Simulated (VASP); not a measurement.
# CoO (P1) in VASP: single point with PBE+U

Aim: the single point of CoO with PBE+U.

Program: VASP 6.6.1. These are calculated values, not measurements. Logs are shortened: lines on timing, memory, paths and dates and some standing lists are left out, and cuts for length are marked.

## (1) The cell of the first run

The typed cell holds 2 atoms: a = 3.012 Å, b = 3.012 Å, c = 3.012 Å, α = 60.00°, β = 60.00°, γ = 60.00°.

## (2) Single point, PBE+U, collinear spin, ferromagnetic start

INCAR

```
  PREC = Accurate
  ENCUT = 600
  EDIFF = 1E-6
  ISMEAR = -1
  SIGMA = 0.1
  LREAL = F
  LASPH = T
  NELM = 200
  ALGO = Normal
  ISIF = 2
  LWAVE = F
  LCHARG = T
  ISPIN = 2
  MAGMOM = 2.86 0.24
  LORBIT = 11
  LMAXMIX = 4
  LDAU = T
  LDAUTYPE = 2
  LDAUL = 2 -1
  LDAUU = 4 0
  LDAUJ = 0 0
  LDAUPRINT = 1
  GGA = PE
  LELF = T
  LVHAR = T
  NBANDS = 18
  GGA_COMPAT = F
```

KPOINTS

```
Automatic mesh
0
Gamma
  4 4 4
```

POSCAR

```
CoO
1.0
    0.0000000000      2.1300000000      2.1300000000
    2.1300000000      0.0000000000      2.1300000000
    2.1300000000      2.1300000000      0.0000000000
Co O
1 1
Direct
    0.0045035000     -0.0104330900      0.0082097800
    0.4921022500      0.5066824300      0.4988097600
```

Potentials or basis: VASP PAW PBE potentials, release 64 (Co, O).

Started as:

```console
> cat potpaw_PBE.64/Co/POTCAR potpaw_PBE.64/O/POTCAR > POTCAR
> mpirun -np 1 vasp_std > vasp.out
```

OUTCAR:

```text
PREC = Accurate
   ENCUT = 600
   EDIFF = 1E-6
   ISMEAR = -1
   LREAL = F
   LASPH = T
   NELM = 200
   ISIF = 2
   ISPIN = 2
   LORBIT = 11
   GGA = PE

 ion  position               nearest neighbor table
   1  0.005  0.990  0.008-   2 2.08   2 2.11   2 2.12   2 2.14   2 2.15   2 2.18
   2  0.492  0.507  0.499-   1 2.08   1 2.11   1 2.12   1 2.14   1 2.15   1 2.18

  LATTYP: Found a face centered cubic cell.
 ALAT       =     4.2600000000

  Lattice vectors:

 A1 = (   0.0000000000,   2.1300000000,   2.1300000000)
 A2 = (   2.1300000000,   0.0000000000,   2.1300000000)
 A3 = (   2.1300000000,   2.1300000000,   0.0000000000)

Analysis of symmetry for initial positions (statically):
=====================================================================
 Subroutine PRICEL returns:
 Original cell was already a primitive cell.

 Routine SETGRP: Setting up the symmetry group for a
 face centered cubic supercell.

 Subroutine GETGRP returns: Found  1 space group operations
 (whereof  1 operations were pure point group operations)
 out of a pool of 48 trial point group operations.

The static configuration has the point symmetry C_1 .

Analysis of symmetry for dynamics (positions and initial velocities):
=====================================================================
 Subroutine PRICEL returns:
 Original cell was already a primitive cell.

 Routine SETGRP: Setting up the symmetry group for a
 face centered cubic supercell.

 Subroutine GETGRP returns: Found  1 space group operations
 (whereof  1 operations were pure point group operations)
 out of a pool of 48 trial point group operations.

The dynamic configuration has the point symmetry C_1 .

Analysis of structural, dynamic, and magnetic symmetry:
=====================================================================
 Subroutine PRICEL returns:
 Original cell was already a primitive cell.

 Routine SETGRP: Setting up the symmetry group for a
 face centered cubic supercell.

 Subroutine GETGRP returns: Found  1 space group operations
 (whereof  1 operations were pure point group operations)
 out of a pool of 48 trial point group operations.

The overall configuration has the point symmetry C_1 .

 Subroutine INISYM returns: Found  1 space group operations
 (whereof  1 operations are pure point group operations),
 and found     1 'primitive' translations

----------------------------------------------------------------------------------------

                                     Primitive cell

  volume of cell :      19.3272

  direct lattice vectors                    reciprocal lattice vectors
     0.000000000  2.130000000  2.130000000    -0.234741784  0.234741784  0.234741784
     2.130000000  0.000000000  2.130000000     0.234741784 -0.234741784  0.234741784
     2.130000000  2.130000000  0.000000000     0.234741784  0.234741784 -0.234741784

  length of vectors
     3.012274888  3.012274888  3.012274888     0.406584697  0.406584697  0.406584697

  position of ions in fractional coordinates (direct lattice)
     0.004503500  0.989566910  0.008209780
     0.492102250  0.506682430  0.498809760

  ion indices of the primitive-cell ions
   primitive index   ion index
                 1           1
                 2           2

[... 65 lines left out ...]
   ISPIN  =      2    spin polarized calculation?
   LNONCOLLINEAR =      F non collinear calculations
   LSORBIT =      F    spin-orbit coupling
   LASPH  =      T    aspherical Exc in radial PAW
   ENCUT  =  600.0 eV  44.10 Ry    6.64 a.u.   6.02  6.02  6.02*2*pi/ulx,y,z
   NELM   =    200;   NELMIN=  2; NELMDL= -5     # of ELM steps
   EDIFF  = 0.1E-05   stopping-criterion for ELM
   LREAL  =      F    real-space projection
   EDIFFG = 0.1E-04   stopping-criterion for IOM
   NSW    =      0    number of steps for IOM
   IBRION =     -1    ionic relax: 0-MD 1-quasi-New 2-CG
   NFREE  =      0    steps in history (QN), initial steepest desc. (CG)
   ISIF   =      2    stress and relaxation
   ISYM   =      2    0-nonsym 1-usesym 2-fastsym
   POTIM  = 0.5000    time-step for ionic-motion
   TEBEG  =    0.0;   TEEND  =   0.0 temperature during run
   PSTRESS=    0.0 pullay stress
   NELECT =      15.0000    total number of electrons
   NUPDOWN=      -1.0000    fix difference up-down
   EMIN   =  10.00;   EMAX   =-10.00  energy-range for DOS
   EFERMI =   0.00;   METHOD = LEGACY
   ISMEAR =    -1;   SIGMA  =   0.10  broadening in eV -4-tet -1-fermi 0-gaus
   EFERMI_NEDOS =   21; number of points for ismear=-14 and -15
   IALGO  =     38    algorithm
   IMIX   =      4    mixing-type and parameters
     AMIX     =   0.40;   BMIX     =  1.00
     AMIX_MAG =   1.60;   BMIX_MAG =  1.00
  volume/ion in A,a.u.               =       9.66        65.21
  Fermi-wavevector in a.u.,A,eV,Ry     =   1.504466  2.843028 30.795662  2.263417
  Thomas-Fermi vector in A             =   2.615442
   LORBIT       =     11    0 simple, 1 ext, 2 COOP (PROOUT), +10 PAW based schemes
 LDA+U is selected, type is set to LDAUTYPE =  2
   angular momentum for each species LDAUL =     2   -1
   U (eV)           for each species LDAUU =   4.0  0.0
   J (eV)           for each species LDAUJ =   0.0  0.0
   GGA     = PE    functional components
   LHFCALC =     F    Hartree Fock is set to
   AEXX    =    0.0000 exact exchange contribution
   IVDW    =     0    specifies the selected vdW correction
   LEPSILON=     F    determine dielectric tensor
   LRPA    =     F    only Hartree local field effects (RPA)
 spin polarized calculation
  energy-cutoff  :      600.00
  volume of cell :       19.33
 maximum number of plane-waves:       649
   NGX = 13   NGY = 13   NGZ = 13

atom =   1  type =  1  l = 2

 onsite density matrix

spin component  1

  0.9713  0.0000  0.0000  0.0001 -0.0000
  0.0000  0.9713 -0.0000  0.0002  0.0000
  0.0000 -0.0000  1.0151 -0.0000  0.0006
  0.0001  0.0002 -0.0000  0.9691 -0.0000
 -0.0000  0.0000  0.0006 -0.0000  1.0158

spin component  2

  0.4966  0.0002  0.0051  0.0062  0.0008
  0.0002  0.4971 -0.0010  0.0118  0.0025
  0.0051 -0.0010  0.1250 -0.0000  0.0089
  0.0062  0.0118 -0.0000  0.9617  0.0001
  0.0008  0.0025  0.0089  0.0001  0.1354

 occupancies and eigenvectors

  o =  0.1198  v =  0.0000  0.0000  0.0000  0.0000  0.0000 -0.0107  0.0057  0.8675  0.0000 -0.4974      0.0000  0.0000  0.0000  0.0000  0.0000  0.0000  0.0000  0.0000  0.0000  0.0000
  o =  0.1405  v =  0.0000  0.0000  0.0000  0.0000  0.0000  0.0090  0.0046 -0.4973 -0.0001 -0.8675      0.0000  0.0000  0.0000  0.0000  0.0000  0.0000  0.0000  0.0000  0.0000  0.0000
  o =  0.4966  v =  0.0000  0.0000  0.0000  0.0000  0.0000 -0.9852  0.1705 -0.0141  0.0088 -0.0013      0.0000  0.0000  0.0000  0.0000  0.0000  0.0000  0.0000  0.0000  0.0000  0.0000
  o =  0.4968  v =  0.0000  0.0000  0.0000  0.0000  0.0000 -0.1703 -0.9850  0.0003  0.0273 -0.0072      0.0000  0.0000  0.0000  0.0000  0.0000  0.0000  0.0000  0.0000  0.0000  0.0000
  o =  0.9620  v =  0.0000  0.0000  0.0000  0.0000  0.0000 -0.0134 -0.0254 -0.0000 -0.9996 -0.0002      0.0000  0.0000  0.0000  0.0000  0.0000  0.0000  0.0000  0.0000  0.0000  0.0000
  o =  0.9691  v = -0.0417 -0.0782  0.0003  0.9961  0.0004  0.0000  0.0000  0.0000  0.0000  0.0000      0.0000  0.0000  0.0000  0.0000  0.0000  0.0000  0.0000  0.0000  0.0000  0.0000
  o =  0.9713  v =  0.7811 -0.6242 -0.0012 -0.0163  0.0005  0.0000  0.0000  0.0000  0.0000  0.0000      0.0000  0.0000  0.0000  0.0000  0.0000  0.0000  0.0000  0.0000  0.0000  0.0000
  o =  0.9713  v =  0.6230  0.7774 -0.0001  0.0871  0.0002  0.0000  0.0000  0.0000  0.0000  0.0000      0.0000  0.0000  0.0000  0.0000  0.0000  0.0000  0.0000  0.0000  0.0000  0.0000
  o =  1.0148  v = -0.0011  0.0006 -0.8696  0.0001  0.4938  0.0000  0.0000  0.0000  0.0000  0.0000      0.0000  0.0000  0.0000  0.0000  0.0000  0.0000  0.0000  0.0000  0.0000  0.0000
  o =  1.0161  v =  0.0000 -0.0001  0.4938 -0.0006  0.8696  0.0000  0.0000  0.0000  0.0000  0.0000      0.0000  0.0000  0.0000  0.0000  0.0000  0.0000  0.0000  0.0000  0.0000  0.0000

 number of electron      15.0000000 magnetization       2.9983938

 Free energy of the ion-electron system (eV)
  ---------------------------------------------------
  ext. energy  EPLUGINS =         0.00000000
  ---------------------------------------------------
  free energy    TOTEN  =       -11.23109455 eV

  energy without entropy =      -11.17317688  energy(sigma->0) =      -11.20213572

 E-fermi :   7.6894     XC(G=0): -12.3785

 val. band max:        7.6890849319   @ k =   0.5000  -0.2500  -0.2500
 cond. band min:       7.7011610956   @ k =   0.0000  -0.2500   0.2500
 fundamental gap:      0.0120761636
 Fermi energy:         7.6894433912

 spin component 1

 k-point     1 :       0.0000    0.0000    0.0000
  band No.  band energies     occupation
      1     -12.0513      1.00000
      2       2.0675      1.00000
      3       2.5105      1.00000
      4       2.5127      1.00000
      5       2.5537      1.00000
      6       3.4151      1.00000
[... 1001 lines left out ...]
     17      36.2151      0.00000
     18      38.4569      0.00000

 [... further k-points ...]

------------------------ aborting loop because EDIFF is reached ----------------------------------------

  FORCE on cell =-STRESS in cart. coord.  units (eV):
  Direction    XX          YY          ZZ          XY          YZ          ZX
  --------------------------------------------------------------------------------------
  -------------------------------------------------------------------------------------
  Total        0.2236961     -0.8650173      0.2170487      0.0048867      0.0033161     -0.0009412
  in kB       18.5438656    -71.7078245     17.9928088      0.4050970      0.2748943     -0.0780245
  external PRESSURE =     -11.7237167 kB  Pullay stress =       0.0000000 kB

 VOLUME and BASIS-vectors are now :
 -----------------------------------------------------------------------------
  energy-cutoff  :      600.00
  volume of cell :       19.33
      direct lattice vectors                 reciprocal lattice vectors
     0.000000000  2.130000000  2.130000000    -0.234741784  0.234741784  0.234741784
     2.130000000  0.000000000  2.130000000     0.234741784 -0.234741784  0.234741784
     2.130000000  2.130000000  0.000000000     0.234741784  0.234741784 -0.234741784

 POSITION                                       TOTAL-FORCE (eV/Angst)
 -----------------------------------------------------------------------------------
      2.12526      0.02708      2.11737         0.075396     -0.221361      0.045944
      2.14170      2.11064      2.12741        -0.075396      0.221361     -0.045944
 -----------------------------------------------------------------------------------
    total drift:                               -0.000104      0.000010     -0.000006

  FREE ENERGIE OF THE ION-ELECTRON SYSTEM (eV)
  ---------------------------------------------------
  free  energy   TOTEN  =       -11.2310945536 eV

  energy  without entropy=      -11.1731768843  energy(sigma->0) =      -11.20213572

 total charge

# of ion       s       p       d       tot
------------------------------------------
    1        0.300   0.366   7.134   7.800
    2        1.547   3.459   0.000   5.006
--------------------------------------------------
tot          1.847   3.825   7.134  12.806

 magnetization (x)

# of ion       s       p       d       tot
------------------------------------------
    1        0.019   0.017   2.725   2.761
    2        0.021   0.212   0.000   0.233
--------------------------------------------------
tot          0.040   0.228   2.725   2.993
```

It took 23 s on 1 thread of Intel Xeon 8481C, shared host; peak memory 0.16 GiB.

Results:

* Free energy: -11.2311 eV
* Pressure: -1.2 GPa
* Largest force: 0.238 eV/Å
* Band gap on the k mesh: zero (filled and empty bands overlap)
* Net moment: 3.00 μB per cell
* Site moments: Co +2.76; O +0.23 μB
* Valence electrons inside the program's atomic spheres: Co 7.80; O 5.01

Forces in eV/Å, atoms in the order of the input:
```
Co   0.075 -0.221  0.046
O   -0.075  0.221 -0.046
```

Stress tensor (GPa, compression positive):
```
 1.85  0.04 -0.01
 0.04 -7.17  0.03
-0.01  0.03  1.80
```

Eigenvalues of the final occupation matrices:
| site | spin | trace | eigenvalues |
| --- | --- | --- | --- |
| site 1 d | 1 | 4.94 | 0.97 0.97 0.97 1.01 1.02 |
| site 1 d | 2 | 2.22 | 0.12 0.14 0.50 0.50 0.96 |

Caveat: the k points lie up to 0.64 Å⁻¹ apart, too coarse for converged energies and pressures of a metal; a cell with one magnetic atom can't hold antiferromagnetic order, which such compounds often take. The state reached can hang on the start; a lower one may exist.
